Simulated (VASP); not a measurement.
# Cr in VASP: notebook

Runs on Cr. Level: PBEsol. Tasks: single point.

Everything below comes from runs of VASP 6.6.1. Logs are shortened: lines on timing, memory, paths and dates and some standing lists are left out, and cuts for length are marked.

### Step 1. The cell of the first run

It takes space group I4/mmm (No. 139, tetragonal). Conventional cell: a = 2.927 Å, b = 2.927 Å, c = 2.747 Å, α = 90.00°, β = 90.00°, γ = 90.00°. Cr (site symmetry 4/mmm) has 14 Cr at 2.48 to 2.93 Å within 3.3 Å.

### Step 2. Single point, PBEsol (biaxial strain in the a-b plane: +4.0 %)

File INCAR:

```
PREC = Accurate
ENCUT = 520
EDIFF = 1E-6
ISMEAR = 0
SIGMA = 0.1
LREAL = F
LASPH = T
NELM = 80
ALGO = Normal
ISIF = 2
LWAVE = F
LCHARG = F
GGA = PS
NBANDS = 19
```

File KPOINTS:

```
regular mesh
0
Gamma
  14 14 14
```

File POSCAR:

```
Cr
1.0
    2.9268602757      0.0000000000      0.0000000000
    0.0000000000      2.9268602757      0.0000000000
    0.0000000000      0.0000000000      2.7467457972
Cr
2
Direct
    0.0000000000      0.0000000000      0.0000000000
    0.5000000000      0.5000000000      0.5000000000
```

Potentials or basis: VASP PAW PBE potentials, release 64 (Cr_pv).

Started as:

```
$ cat potpaw_PBE.64/Cr_pv/POTCAR > POTCAR
$ mpirun -np 1 vasp_std > vasp.out
```

OUTCAR:

```text
PREC = Accurate
   ENCUT = 520
   EDIFF = 1E-6
   ISMEAR = 0
   LREAL = F
   LASPH = T
   NELM = 80
   ISIF = 2
   GGA = PS

 ion  position               nearest neighbor table
   1  0.000  0.000  0.000-   2 2.48   2 2.48   2 2.48   2 2.48   2 2.48   2 2.48   2 2.48   2 2.48

   2  0.500  0.500  0.500-   1 2.48   1 2.48   1 2.48   1 2.48   1 2.48   1 2.48   1 2.48   1 2.48

  LATTYP: Found a simple tetragonal cell.
 ALAT       =     2.9268602757
 C/A-ratio  =     0.9384615385

  Lattice vectors:

 A1 = (   2.9268602757,   0.0000000000,   0.0000000000)
 A2 = (   0.0000000000,   2.9268602757,   0.0000000000)
 A3 = (   0.0000000000,   0.0000000000,   2.7467457972)

Analysis of symmetry for initial positions (statically):
=====================================================================
 Subroutine PRICEL returns following result:

  LATTYP: Found a body centered tetragonal cell.
 ALAT       =     2.9268602757
 C/A-ratio  =     0.9384615385

  Lattice vectors:

 A1 = (  -1.4634301379,  -1.4634301378,  -1.3733728986)
 A2 = (   1.4634301379,   1.4634301378,  -1.3733728986)
 A3 = (   1.4634301379,  -1.4634301379,   1.3733728986)

   2 primitive cells build up your supercell.

 Routine SETGRP: Setting up the symmetry group for a
 simple tetragonal supercell.

 Subroutine GETGRP returns: Found 16 space group operations
 (whereof 16 operations were pure point group operations)
 out of a pool of 16 trial point group operations.

The static configuration has the point symmetry D_4h.

Analysis of symmetry for dynamics (positions and initial velocities):
=====================================================================
 Subroutine PRICEL returns following result:

  LATTYP: Found a body centered tetragonal cell.
 ALAT       =     2.9268602757
 C/A-ratio  =     0.9384615385

  Lattice vectors:

 A1 = (  -1.4634301379,  -1.4634301378,  -1.3733728986)
 A2 = (   1.4634301379,   1.4634301378,  -1.3733728986)
 A3 = (   1.4634301379,  -1.4634301379,   1.3733728986)

   2 primitive cells build up your supercell.

 Routine SETGRP: Setting up the symmetry group for a
 simple tetragonal supercell.

[... 87 lines left out ...]
   dimension x,y,z NGX =    24 NGY =   24 NGZ =   20
   dimension x,y,z NGXF=    48 NGYF=   48 NGZF=   40
   ions per type =               2
   NGX,Y,Z   is equivalent  to a cutoff of  13.63, 13.63, 12.10 a.u.
   NGXF,Y,Z  is equivalent  to a cutoff of  27.26, 27.26, 24.21 a.u.
 SYSTEM =  unknown system
   PREC   = accura    normal or accurate (medium, high low for compatibility)
   ISTART =      0    job   : 0-new  1-cont  2-samecut
   ICHARG =      2    charge: 1-file 2-atom 10-const
   ISPIN  =      1    spin polarized calculation?
   LNONCOLLINEAR =      F non collinear calculations
   LSORBIT =      F    spin-orbit coupling
   LASPH  =      T    aspherical Exc in radial PAW
   ENCUT  =  520.0 eV  38.22 Ry    6.18 a.u.   5.44  5.44  5.11*2*pi/ulx,y,z
   NELM   =     80;   NELMIN=  2; NELMDL= -5     # of ELM steps
   EDIFF  = 0.1E-05   stopping-criterion for ELM
   LREAL  =      F    real-space projection
   EDIFFG = 0.1E-04   stopping-criterion for IOM
   NSW    =      0    number of steps for IOM
   IBRION =     -1    ionic relax: 0-MD 1-quasi-New 2-CG
   NFREE  =      0    steps in history (QN), initial steepest desc. (CG)
   ISIF   =      2    stress and relaxation
   ISYM   =      2    0-nonsym 1-usesym 2-fastsym
   POTIM  = 0.5000    time-step for ionic-motion
   TEBEG  =    0.0;   TEEND  =   0.0 temperature during run
   PSTRESS=    0.0 pullay stress
   NELECT =      24.0000    total number of electrons
   NUPDOWN=      -1.0000    fix difference up-down
   EMIN   =  10.00;   EMAX   =-10.00  energy-range for DOS
   EFERMI =   0.00;   METHOD = LEGACY
   ISMEAR =     0;   SIGMA  =   0.10  broadening in eV -4-tet -1-fermi 0-gaus
   EFERMI_NEDOS =   21; number of points for ismear=-14 and -15
   IALGO  =     38    algorithm
   IMIX   =      4    mixing-type and parameters
     AMIX     =   0.40;   BMIX     =  1.00
     AMIX_MAG =   1.60;   BMIX_MAG =  1.00
  volume/ion in A,a.u.               =      11.77        79.39
  Fermi-wavevector in a.u.,A,eV,Ry     =   1.647926  3.114129 36.948808  2.715661
  Thomas-Fermi vector in A             =   2.737302
   LORBIT       =      0    0 simple, 1 ext, 2 COOP (PROOUT), +10 PAW based schemes
   GGA     = PS    functional components
   LHFCALC =     F    Hartree Fock is set to
   AEXX    =    0.0000 exact exchange contribution
   IVDW    =     0    specifies the selected vdW correction
   LEPSILON=     F    determine dielectric tensor
   LRPA    =     F    only Hartree local field effects (RPA)
 non-spin polarized calculation
 Gauss-broadening in eV      SIGMA  =   0.10
  energy-cutoff  :      520.00
  volume of cell :       23.53
 maximum number of plane-waves:       656
 NGX is ok and might be reduce to    24
   NGX = 11   NGY = 11   NGZ = 11

 number of electron      24.0000001 magnetization

 Free energy of the ion-electron system (eV)
  ---------------------------------------------------
  ext. energy  EPLUGINS =         0.00000000
  ---------------------------------------------------
  free energy    TOTEN  =       -20.36341546 eV

  energy without entropy =      -20.35599051  energy(sigma->0) =      -20.35970298

 E-fermi :  10.5568     XC(G=0): -13.7257

 val. band max:       10.5545332391   @ k =   0.1429   0.0714   0.5000
 cond. band min:      10.5572164519   @ k =   0.1429   0.0000   0.5000
 fundamental gap:      0.0026832128
 Fermi energy:        10.5568452363

 k-point     1 :       0.0000    0.0000    0.0000
  band No.  band energies     occupation
      1     -32.6864      2.00000
      2     -32.6864      2.00000
      3     -32.5408      2.00000
      4     -32.0534      2.00000
      5     -32.0533      2.00000
      6     -32.0134      2.00000
[... 505 lines left out ...]
      6     -32.0777      2.00000
[... 11 lines left out ...]
     18      14.9511      0.00000
     19      17.6392      0.00000

 [... further k-points ...]
[... 5 lines left out ...]
  --------------------------------------------------------------------------------------
  -------------------------------------------------------------------------------------
  Total       -3.0421607     -3.0421607      0.1950651      0.0000000      0.0000000      0.0000000
  in kB     -207.1430126   -207.1430126     13.2821297      0.0000000      0.0000000      0.0000000
  external PRESSURE =    -133.6679652 kB  Pullay stress =       0.0000000 kB

 VOLUME and BASIS-vectors are now :
 -----------------------------------------------------------------------------
  energy-cutoff  :      520.00
  volume of cell :       23.53
      direct lattice vectors                 reciprocal lattice vectors
     2.926860276  0.000000000  0.000000000     0.341663047  0.000000000  0.000000000
     0.000000000  2.926860276  0.000000000     0.000000000  0.341663047  0.000000000
     0.000000000  0.000000000  2.746745797     0.000000000  0.000000000  0.364067181

 POSITION                                       TOTAL-FORCE (eV/Angst)
 -----------------------------------------------------------------------------------
      0.00000      0.00000      0.00000         0.000000      0.000000     -0.000000
      1.46343      1.46343      1.37337         0.000000      0.000000      0.000000
 -----------------------------------------------------------------------------------
    total drift:                                0.000000      0.000000     -0.000000

  FREE ENERGIE OF THE ION-ELECTRON SYSTEM (eV)
  ---------------------------------------------------
  free  energy   TOTEN  =       -20.3634154596 eV

  energy  without entropy=      -20.3559905054  energy(sigma->0) =      -20.35970298
```

OSZICAR:

```text
N       E                     dE             d eps       ncg     rms          rms(c)
DAV:   1     0.238112564294E+03    0.23811E+03   -0.13858E+04 10952   0.155E+03
DAV:   2    -0.160381703625E+02   -0.25415E+03   -0.24858E+03 11078   0.438E+02
DAV:   3    -0.240714248625E+02   -0.80333E+01   -0.79197E+01 11491   0.929E+01
DAV:   4    -0.241975216358E+02   -0.12610E+00   -0.12580E+00 14634   0.105E+01
DAV:   5    -0.241998385199E+02   -0.23169E-02   -0.23149E-02 12478   0.129E+00    0.192E+01
DAV:   6    -0.203754819568E+02    0.38244E+01   -0.16997E+01 11514   0.478E+01    0.288E+00
DAV:   7    -0.203878902258E+02   -0.12408E-01   -0.65980E-01 11915   0.536E+00    0.177E+00
DAV:   8    -0.203652445311E+02    0.22646E-01   -0.40571E-02 12017   0.263E+00    0.348E-01
DAV:   9    -0.203634402072E+02    0.18043E-02   -0.98715E-03 11798   0.103E+00    0.726E-02
DAV:  10    -0.203634284443E+02    0.11763E-04   -0.29332E-04 16284   0.114E-01    0.545E-02
DAV:  11    -0.203634137373E+02    0.14707E-04   -0.55638E-05 12034   0.744E-02    0.776E-03
DAV:  12    -0.203634167778E+02   -0.30406E-05   -0.29465E-06 11001   0.191E-02    0.703E-03
DAV:  13    -0.203634154380E+02    0.13398E-05   -0.72469E-07  6618   0.868E-03    0.524E-04
DAV:  14    -0.203634154596E+02   -0.21648E-07   -0.51125E-08  6351   0.233E-03
   1 F= -.20363415E+02 E0= -.20359703E+02  d E =-.742495E-02
```

stdout:

```text
POSCAR found type information on POSCAR Cr
 POSCAR found :  1 types and       2 ions
 scaLAPACK will be used
 -----------------------------------------------------------------------------
|                                                                             |
|                                                                             |
|     You enforced a specific xc type in the INCAR file but a different       |
|     I HOPE YOU KNOW WHAT YOU ARE DOING!                                     |
|                                                                             |
 -----------------------------------------------------------------------------

 LDA part: xc-table for (Slater+PW92), standard interpolation
 POSCAR, INCAR and KPOINTS ok, starting setup
 FFT: planning ... GRIDC
 FFT: planning ... GRID_SOFT
 FFT: planning ... GRID
 WAVECAR not read
 entering main loop
```

It took 46 s on 1 thread of Intel Xeon Platinum 8488C (Sapphire Rapids), shared host; peak memory 0.22 GiB.

What came out:

```
Free energy            : -20.3634 eV
Pressure               : -13.4 GPa
Band gap on the k mesh : zero (band 12 reaches 11.65 eV, above the bottom of band 13 at 9.96 eV)
```

Stress tensor (GPa, compression positive):
```
-20.71   0.00   0.00
  0.00 -20.71   0.00
  0.00   0.00   1.33
```

Caveat: the cell differs from its parent crystal (biaxial strain in the a-b plane: +4.0 %); the PAW data sets were made with another functional, which shifts forces and pressure a little; the run has no spin polarisation.

### Step 3. Single point, PBEsol (biaxial strain in the a-b plane: +4.0 %, then relaxed in part)

Changes to INCAR since step 2:

```diff
@@ -7,3 +7,3 @@
 LASPH = T
-NELM = 80
+NELM = 100
 ALGO = Normal
```

KPOINTS is that of step 2.

Changes to POSCAR since step 2:

```diff
@@ -4,3 +4,3 @@
     0.0000000000      2.9268602757      0.0000000000
-    0.0000000000      0.0000000000      2.7467457972
+    0.0000000000      0.0000000000      2.7569456157
 Cr
```

Potentials or basis: VASP PAW PBE potentials, release 64 (Cr_pv).

Started as:

```
$ cat potpaw_PBE.64/Cr_pv/POTCAR > POTCAR
$ mpirun -np 1 vasp_std > vasp.out
```

Wall time 51 s (1 thread of Intel Xeon Platinum 8488C (Sapphire Rapids), shared host); peak memory 0.22 GiB.

Results (log left out):

```yaml
Free_energy: -20.3637 eV
Pressure: -14.3 GPa
Band_gap_on_the_k_mesh: zero (band 12 reaches 11.60 eV, above the bottom of band 13 at 9.93 eV)
```

Stress tensor (GPa, compression positive):
```
-21.14   0.00   0.00
  0.00 -21.14   0.00
  0.00   0.00  -0.54
```

Levels at points of the mesh, in eV from the Fermi level:
```
           k point  band 9  band 10  band 11  band 12  band 13  band 14  band 15  band 16
(0.00, 0.00, 0.00)   -4.11    -1.19    -0.69    -0.69     0.80     1.32     2.37     2.37
(0.50, 0.00, 0.00)   -1.83    -1.83    -0.49    -0.49    -0.09    -0.09     0.76     0.76
(0.50, 0.50, 0.00)   -1.97    -1.97     0.71     0.71     0.74     0.74     1.25     1.25
(0.00, 0.00, 0.50)   -1.64    -1.64    -0.58    -0.58    -0.58    -0.58     0.56     0.56
(0.50, 0.00, 0.50)   -2.56    -2.56     1.10     1.10     1.26     1.26     1.67     1.67
(0.50, 0.50, 0.50)   -2.36    -2.36    -2.09    -2.09     1.34     1.34     1.62     1.62
```

Caveat: the cell differs from its parent crystal (biaxial strain in the a-b plane: +4.0 %, then relaxed in part); the PAW data sets were made with another functional, which shifts forces and pressure a little; the run has no spin polarisation. Spin polarisation is off, so any magnetic state and its effect on volume and gap are missing.

### Step 4. Single point, PBEsol, collinear spin, antiferromagnetic start

This run uses another cell than the first one, of 11.14 Å³/atom, 0.947 times its volume.

File INCAR:

```
PREC = Accurate
ENCUT = 520
EDIFF = 1E-6
ISMEAR = 0
SIGMA = 0.1
LREAL = F
LASPH = T
NELM = 150
ALGO = Normal
ISIF = 2
LWAVE = F
LCHARG = T
ISPIN = 2
MAGMOM = -1.69 1.69
LORBIT = 11
LMAXMIX = 4
GGA = PS
LELF = T
LVHAR = T
NBANDS = 23
```

File KPOINTS:

```
Automatic mesh
0
Gamma
  6 6 6
```

File POSCAR:

```
Cr
1.0
    2.8142887266      0.0000000000      0.0000000000
    0.0000000000      2.8142887266      0.0000000000
    0.0000000000      0.0000000000      2.8142887266
Cr
2
Direct
    0.0000000000      0.0000000000      0.0000000000
    0.5000000000      0.5000000000      0.5000000000
```

Potentials or basis: VASP PAW PBE potentials, release 64 (Cr_pv).

Started as:

```
$ cat potpaw_PBE.64/Cr_pv/POTCAR > POTCAR
$ mpirun -np 1 vasp_std > vasp.out
```

OUTCAR:

```text
PREC = Accurate
   ENCUT = 520
   EDIFF = 1E-6
   ISMEAR = 0
   LREAL = F
   LASPH = T
   NELM = 150
   ISIF = 2
   ISPIN = 2
   LORBIT = 11
   GGA = PS

 ion  position               nearest neighbor table
   1  0.000  0.000  0.000-   2 2.44   2 2.44   2 2.44   2 2.44   2 2.44   2 2.44   2 2.44   2 2.44

   2  0.500  0.500  0.500-   1 2.44   1 2.44   1 2.44   1 2.44   1 2.44   1 2.44   1 2.44   1 2.44

  LATTYP: Found a simple cubic cell.
 ALAT       =     2.8142887266

  Lattice vectors:

 A1 = (   2.8142887266,   0.0000000000,   0.0000000000)
 A2 = (   0.0000000000,   2.8142887266,   0.0000000000)
 A3 = (   0.0000000000,   0.0000000000,   2.8142887266)

Analysis of symmetry for initial positions (statically):
=====================================================================
 Subroutine PRICEL returns following result:

  LATTYP: Found a body centered cubic cell.
 ALAT       =     2.8142887266
[... 744 lines left out ...]
      3     -31.9120      1.00000
      4     -31.2042      1.00000
      5     -31.2042      1.00000
      6     -31.2042      1.00000
[... 509 lines left out ...]
     22      21.9674      0.00000
     23      21.9674      0.00000

------------------------ aborting loop because EDIFF is reached ----------------------------------------

  FORCE on cell =-STRESS in cart. coord.  units (eV):
  Direction    XX          YY          ZZ          XY          YZ          ZX
  --------------------------------------------------------------------------------------
  -------------------------------------------------------------------------------------
  Total       -0.0784650     -0.0784650     -0.0784650     -0.0000000      0.0000000     -0.0000000
  in kB       -5.6400189     -5.6400189     -5.6400189     -0.0000000      0.0000000     -0.0000000
  external PRESSURE =      -5.6400189 kB  Pullay stress =       0.0000000 kB

 VOLUME and BASIS-vectors are now :
 -----------------------------------------------------------------------------
  energy-cutoff  :      520.00
  volume of cell :       22.29
      direct lattice vectors                 reciprocal lattice vectors
     2.814288727  0.000000000  0.000000000     0.355329569  0.000000000  0.000000000
     0.000000000  2.814288727  0.000000000     0.000000000  0.355329569  0.000000000
     0.000000000  0.000000000  2.814288727     0.000000000  0.000000000  0.355329569

 POSITION                                       TOTAL-FORCE (eV/Angst)
 -----------------------------------------------------------------------------------
      0.00000      0.00000      0.00000         0.000000      0.000000      0.000000
      1.40714      1.40714      1.40714        -0.000000     -0.000000     -0.000000
 -----------------------------------------------------------------------------------
    total drift:                                0.000000      0.000000     -0.000000

  FREE ENERGIE OF THE ION-ELECTRON SYSTEM (eV)
  ---------------------------------------------------
  free  energy   TOTEN  =       -20.5146845702 eV

  energy  without entropy=      -20.5092127239  energy(sigma->0) =      -20.51194865

 total charge

# of ion       s       p       d       tot
------------------------------------------
    1        0.444   6.435   4.254  11.133
    2        0.444   6.435   4.254  11.133
--------------------------------------------------
tot          0.888  12.871   8.508  22.267

 magnetization (x)

# of ion       s       p       d       tot
------------------------------------------
    1        0.000   0.000   0.001   0.001
    2       -0.000  -0.000  -0.001  -0.001
--------------------------------------------------
tot          0.000   0.000   0.000   0.000
```

OSZICAR:

```text
N       E                     dE             d eps       ncg     rms          rms(c)
DAV:   1     0.239664752008E+03    0.23966E+03   -0.13348E+04  1840   0.129E+03
DAV:   2    -0.159343125531E+02   -0.25560E+03   -0.24624E+03  1903   0.381E+02
DAV:   3    -0.236897417503E+02   -0.77554E+01   -0.77074E+01  2232   0.787E+01
DAV:   4    -0.237524504354E+02   -0.62709E-01   -0.62670E-01  2060   0.717E+00
[... 11 lines left out ...]
DAV:  16    -0.205146790260E+02   -0.17664E-04   -0.16826E-04  1854   0.131E-01    0.104E-02
DAV:  17    -0.205146837958E+02   -0.47698E-05   -0.47973E-04  2147   0.139E-01    0.124E-02
DAV:  18    -0.205146845971E+02   -0.80138E-06   -0.22875E-05  1936   0.319E-02    0.754E-03
DAV:  19    -0.205146843126E+02    0.28454E-06   -0.31862E-05  1679   0.373E-02    0.185E-03
DAV:  20    -0.205146845702E+02   -0.25756E-06   -0.96744E-06  1049   0.257E-02
   1 F= -.20514685E+02 E0= -.20511949E+02  d E =-.547185E-02  mag=     0.0000
```

stdout:

```text
POSCAR found type information on POSCAR Cr
 POSCAR found :  1 types and       2 ions
 scaLAPACK will be used
 -----------------------------------------------------------------------------
|                                                                             |
|                                                                             |
|     You enforced a specific xc type in the INCAR file but a different       |
|     I HOPE YOU KNOW WHAT YOU ARE DOING!                                     |
|                                                                             |
 -----------------------------------------------------------------------------

 LDA part: xc-table for (Slater+PW92), standard interpolation
 POSCAR, INCAR and KPOINTS ok, starting setup
 FFT: planning ... GRIDC
 FFT: planning ... GRID_SOFT
 FFT: planning ... GRID
 WAVECAR not read
 entering main loop
```

It took 13 s on 1 thread of Intel Xeon 6975P-C (Granite Rapids), shared host; peak memory 0.15 GiB.

What came out:

```
Free energy                                           : -20.5147 eV
Pressure                                              : -0.6 GPa
Band gap on the k mesh                                : zero (filled and empty bands overlap)
Net moment                                            : 0.00 μB per cell
Valence electrons inside the program's atomic spheres : Cr 11.13
```

Caveat: the k points lie up to 0.37 Å⁻¹ apart; the starting moments collapsed, and a magnetic state may lie lower; the PAW data sets were made with another functional, which shifts forces and pressure a little.
